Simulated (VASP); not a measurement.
Write the native input for VASP 6.6.1 that does the following.

- Task: single point
- Functional: PBE
- Potentials or basis: VASP PAW PBE potentials, release 64 (P, C)
- Cutoff: 600 eV
- k mesh: 4 × 4 × 4
- Occupations: gaussian, width 0.2 eV
- Spin: no spin polarisation
- Dipole correction: no
- Further INCAR settings: ALGO = Normal; EDIFF = 1e-06; NBANDS = 22

The structure of PC5 lies in POSCAR:

```
PC5
1.0
    0.0000000000      3.0436425862      3.0436425862
    3.0436425862      0.0000000000      3.0436425862
    3.0436425862      3.0436425862      0.0000000000
P C
1 5
Direct
    0.0000000000      0.0000000000      0.0000000000
    0.2266067126      0.5911310958      0.5911310958
    0.5911310958      0.5911310958      0.5911310958
    0.5911310958      0.2266067126      0.5911310958
    0.5911310958      0.5911310958      0.2266067126
    0.2500000000      0.2500000000      0.2500000000
```

The cell was generated, and may not be a known phase.

The input as run:

INCAR

```
SYSTEM = PC5
  PREC = Accurate
  ENCUT = 600
  EDIFF = 1E-6
  ISMEAR = 0
  SIGMA = 0.2
  LREAL = .False.
  LASPH = .True.
  NELM = 120
  ALGO = Normal
  ISIF = 2
  LWAVE = .False.
  LCHARG = .False.
  GGA = PE
  NBANDS = 22
  GGA_COMPAT = .False.
```

KPOINTS

```
regular mesh
0
Gamma
  4 4 4
  0 0 0
```

Potentials or basis: VASP PAW PBE potentials, release 64 (P, C).

The run is started by

```bash
$ cat potpaw_PBE.64/P/POTCAR potpaw_PBE.64/C/POTCAR > POTCAR
$ mpirun -np 1 vasp_std > vasp.out
```

Results of the run:

```json
{"Pressure": "-0.4 GPa", "Largest force": "0.115 eV/Å", "Band gap on the k mesh": "zero (an odd number of electrons rules out a gap without spin polarisation)"}
```

Caveat: the k points lie up to 0.45 Å⁻¹ apart, too coarse for converged energies and pressures of a metal; an odd number of electrons without spin polarisation forces a metal; a magnetic or distorted state may lie lower.

It took 13 s on 1 thread of Intel Xeon 8481C, on a shared host, peak memory 0.19 GiB.
